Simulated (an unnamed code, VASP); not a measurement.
# Two plane-wave programs on SiGe

The input INCAR:

```
SYSTEM = SiGe
ALGO = Normal
EDIFF = 1E-7
EDIFFG = -0.002
ENCUT = 450
GGA = CA
GGA_COMPAT = .False.
IBRION = 2
ISIF = 2
ISMEAR = 0
LASPH = .True.
LCHARG = .False.
LREAL = .False.
LWAVE = .False.
NELM = 120
NELMIN = 4
NSW = 60
PREC = Accurate
SIGMA = 0.02
```

KPOINTS

```
k-points
0
Gamma
  9 9 6
  0 0 0
```

Contents of POSCAR:

```
SiGe
1.0
    3.9082982817      0.0000000000      0.0000000000
   -1.9541491409      3.3846855975      0.0000000000
    0.0000000000      0.0000000000      6.3763015629
Si Ge
2 2
Direct
    0.3333333333      0.6666666667     -0.0007951572
    0.6666666667      0.3333333333      0.4992048428
    0.3333333333      0.6666666667      0.3747951572
    0.6666666667      0.3333333333      0.8747951572
```

Input for the unnamed code:

```yaml
crystal:
  lattice:
    - [3.9082982817, 0.0, 0.0]
    - [-1.9541491409, 3.3846855975, 0.0]
    - [0.0, 0.0, 6.3763015629]
  atoms:
    - { symbol: Si, position: [0.3333333333, 0.6666666667, -0.0007951572] }
    - { symbol: Si, position: [0.6666666667, 0.3333333333, 0.4992048428] }
    - { symbol: Ge, position: [0.3333333333, 0.6666666667, 0.3747951572] }
    - { symbol: Ge, position: [0.6666666667, 0.3333333333, 0.8747951572] }
basis:
  ecutwfc: 420
kpoints:
  mp_grid: { grid: [9, 9, 6] }
hamiltonian:
  xc: lda
  pseudopotentials: { kind: paw, paw: { folder: soft_1 } }
scf:
  occupations: { method: gaussian, width: 0.02 }
output:
  forces: true
  stress: true
  eigenvalues: true
  write_density: true
  write_potential: true
  elf: true
  volumetric_format: npy
relax:
  adjacent_minimum: "off"
  f_tol: 0.002
  max_steps: 40
```

Change from the starting cell: strained cell.

Alike in both runs: task relaxation of the atoms; functional LDA; k mesh 9 × 9 × 6; occupations gaussian, width 0.02 eV; no spin polarisation.

|  | VASP | unnamed code |
| --- | --- | --- |
| version | VASP 6.6.1 | unnamed code |
| potentials or method | VASP PAW LDA potentials, release 64 (Si, Ge_d) | scalar-relativistic, plane waves, PAW |
| plane-wave cutoff (eV) | 450 | 420 |
| valence electrons in the cell | 36 | 36 |

```csv
,VASP,unnamed code,unnamed code less VASP
"gap on the k mesh at the Fermi level, each at its own relaxed structure (eV)",0.27,0.25,-0.013
```

The unnamed code warns that its potentials were made for another functional, while VASP's fit it. LDA's correlation is that of Perdew and Zunger in VASP and of Perdew and Wang (1992) in the unnamed code. The unnamed code's warnings: stress scf threshold loose.

Run times:

- unnamed code: 4.2 s of wall time on 3 threads of an Intel Xeon at 2.3 GHz, started by `dft run input.yaml --threads 3 --pin off --max-ram 6144MiB --backend cpu --events-out ev --progress --plain --runs-dir out`.

Each run was timed once on a host shared with other jobs, which can slow it. The unnamed code's time covers its whole relaxation, of 2 steps. The unnamed code was a development build. These times show the scale of the cost.
